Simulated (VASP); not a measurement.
Set up this calculation in VASP 6.6.1, as the native input.

* Task: single point
* Functional: r2SCAN
* Potentials or basis: VASP PAW PBE potentials, release 64 (Cs_sv, Li_sv, Cr_pv, Te, S)
* Cutoff: 520 eV
* k mesh: 6 × 6 × 1
* Occupations: fermi-dirac, width 0.05 eV
* Spin: collinear spin, ferromagnetic start
* Starting moments: [0.0, 0.0, 3.0, 3.0, 0.0, 0.0, 0.0, 0.0, 0.0] μB
* Dipole correction: no
* Further INCAR settings: ALGO = Normal; EDIFF = 1e-07; NBANDS = 47

The system is CsLiCr2Te2S3.

```
CELL_PARAMETERS angstrom
3.59847 0.00000 0.00000
-1.79923 3.11637 0.00000
0.00000 0.00000 18.69494
ATOMIC_POSITIONS crystal
Cs 0.00000 0.00000 0.37972
Li 0.66667 0.33333 0.01336
Cr 0.00000 0.00000 0.85914
Cr 0.33333 0.66667 0.17027
Te 0.33333 0.66667 0.54910
Te 0.66667 0.33333 0.76358
S 0.00000 0.00000 0.10072
S 0.33333 0.66667 0.92577
S 0.66667 0.33333 0.23834
```

These files were run (other wordings do the same):

POSCAR

```
CsLiCr2Te2S3
1.0
    3.5984684843      0.0000000000      0.0000000000
   -1.7992342422      3.1163651222      0.0000000000
    0.0000000000      0.0000000000     18.6949413718
Cs Li Cr Te S
1 1 2 2 3
Direct
    0.0000000000      0.0000000000      0.3797234278
    0.6666666667      0.3333333333      0.0133585479
    0.0000000000      0.0000000000      0.8591427898
    0.3333333333      0.6666666667      0.1702723672
    0.3333333333      0.6666666667      0.5490970310
    0.6666666667      0.3333333333      0.7635848547
    0.0000000000      0.0000000000      0.1007235896
    0.3333333333      0.6666666667      0.9257673626
    0.6666666667      0.3333333333      0.2383400294
```

INCAR.step1

```
  PREC = Accurate
  ENCUT = 520
  ISMEAR = -1
  SIGMA = 0.05
  LREAL = False
  LASPH = True
  NELM = 150
  ISPIN = 2
  MAGMOM = 0 0 3 3 0 0 0 0 0
  LMAXMIX = 4
  NBANDS = 47
  GGA = PE
  ALGO = Normal
  EDIFF = 1E-4
  LWAVE = True
  LCHARG = False
```

INCAR.step2

```
  PREC = Accurate
  ENCUT = 520
  EDIFF = 1E-7
  ISMEAR = -1
  SIGMA = 0.05
  LREAL = False
  LASPH = True
  NELM = 150
  ALGO = Normal
  ISIF = 2
  LWAVE = False
  LCHARG = True
  ISPIN = 2
  MAGMOM = 0 0 3 3 0 0 0 0 0
  LORBIT = 11
  LMAXMIX = 4
  METAGGA = R2SCAN
  LMIXTAU = True
  LELF = True
  LVHAR = True
  NBANDS = 47
  ISTART = 1
```

KPOINTS

```
regular mesh
0
Gamma
  6 6 1
```

Potentials or basis: VASP PAW PBE potentials, release 64 (Cs_sv, Li_sv, Cr_pv, Te, S).

The run is started by

```console
$ cat potpaw_PBE.64/Cs_sv/POTCAR potpaw_PBE.64/Li_sv/POTCAR potpaw_PBE.64/Cr_pv/POTCAR potpaw_PBE.64/Te/POTCAR potpaw_PBE.64/S/POTCAR > POTCAR
$ cp INCAR.step1 INCAR
$ mpirun -np 1 vasp_std > vasp.out
$ cp INCAR.step2 INCAR
$ mpirun -np 1 vasp_std > vasp.out
```

Results of the run:

* Largest force: 0.028 eV/Å
* Net moment: 5.94 μB per cell
* Site moments: Cs -0.00; Li -0.00; Cr +3.09, +3.04; Te +0.01, -0.17; S -0.08, -0.09 (each value once) μB
* Valence electrons inside the program's atomic spheres: Cs 6.64; Li 2.02; Cr 10.70, 10.65; Te 3.27, 3.42; S 3.78

Caveat: the PAW data sets were made with another functional, which shifts forces and pressure a little; the run started ferromagnetic, and an antiferromagnetic order may lie lower in energy.

It took 29 min on 1 thread of Intel(R) Xeon(R) Platinum 8259CL CPU @ 2.50GHz (Skylake/Cascade Lake), on a shared host, peak memory 0.52 GiB.
